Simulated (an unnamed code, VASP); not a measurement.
## GaSb: VASP beside the unnamed code

```xyz
2
Lattice="0.0000 3.1190 3.1190 3.1190 0.0000 3.1190 3.1190 3.1190 0.0000" Properties=species:S:1:pos:R:3 pbc="T T T"
Sb    4.6785    4.6785    4.6785
Ga    0.0000    0.0000    0.0000
```

Alike in both runs: task single point; functional BHLYP; k mesh 4 × 4 × 4; occupations fermi-dirac, width 0.05 eV; no spin polarisation.

|  | VASP | unnamed code |
| --- | --- | --- |
| version | VASP 6.6.1 | unnamed code |
| potentials or method | VASP PAW PBE potentials, release 64 (Sb_d_GW, Ga_d) | unnamed-code PAW |
| plane-wave cutoff (eV) | 400 | 420 |
| valence electrons in the cell | 28 | 28 |

The unnamed code gave:

| Item | Value |
| --- | --- |
| gap on the k mesh at the Fermi level (eV) | 2.39 |
| least direct gap on the mesh (eV) | 2.39 |

What did VASP give for the same quantities?

gap on the k mesh at the Fermi level (eV): 2.51; least direct gap on the mesh (eV): 2.51.

VASP's potentials were made for PBE, not for BHLYP. With one functional, cell and mesh, what is left measures potentials, basis and numerics.

The k mesh is coarse, so the values compare programs but aren't converged. Neither program's run includes spin-orbit coupling.

Run times:

|  | VASP | unnamed code |
| --- | --- | --- |
| wall time | not given | 15 s |
| run on | 1 core | 2 threads |
| processor | AMD EPYC 7R43 (Zen 3) | Arm Neoverse V2 |
| launch command | `mpirun -np 1 vasp_std > vasp.out` | `dft run input.yaml --threads 2 --pin off --max-ram 5632MiB --backend cpu --events-out ev --progress --plain --runs-dir out` |

Each run was timed once on a shared host, so it is rough. A time includes anything else that the run computed. The unnamed code was a development build.
